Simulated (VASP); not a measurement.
# BP: single point with LDA

BP:

```xyz
2
Lattice="0.0000 2.1477 2.1477 2.1477 0.0000 2.1477 2.1477 2.1477 0.0000" Properties=species:S:1:pos:R:3 pbc="T T T"
B     0.0000    0.0000    0.0000
P     3.2215    3.2215    3.2215
```

- Program: VASP 6.6.1
- Task: single point
- Functional: LDA
- Potentials or basis: VASP PAW LDA potentials, release 64 (B, P)
- Cutoff: 500 eV
- k mesh: 10 × 10 × 10
- Occupations: gaussian, width 0.01 eV
- Spin: no spin polarisation
- Dipole correction: no
- Further INCAR settings: ALGO = Normal; EDIFF = 1e-06; NBANDS = 11

| Item | Value |
| --- | --- |
| Pressure | 29.8 GPa |
| Band gap on the k mesh | 0.98 eV (least direct gap 3.70 eV) |

Levels at points of the mesh, in eV from the valence-band top:
```tsv
k point	band 1	band 2	band 3	band 4	band 5	band 6	band 7	band 8	band 9
(0.00, 0.00, 0.00)	-16.91	0.00	0.00	0.00	3.70	3.70	3.70	9.99	12.56
(0.50, 0.00, 0.00)	-12.91	-10.24	-1.93	-1.93	4.80	4.80	4.83	10.53	15.72
(0.50, 0.50, 0.00)	-11.19	-9.35	-4.70	-4.70	0.98	1.44	13.60	13.60	17.13
```

Run time: 3.7 s on 1 thread of Intel Xeon 8481C (shared host), peak memory 0.13 GiB.

Caveat: the cell stands under pressure. A k mesh can miss the band edges.
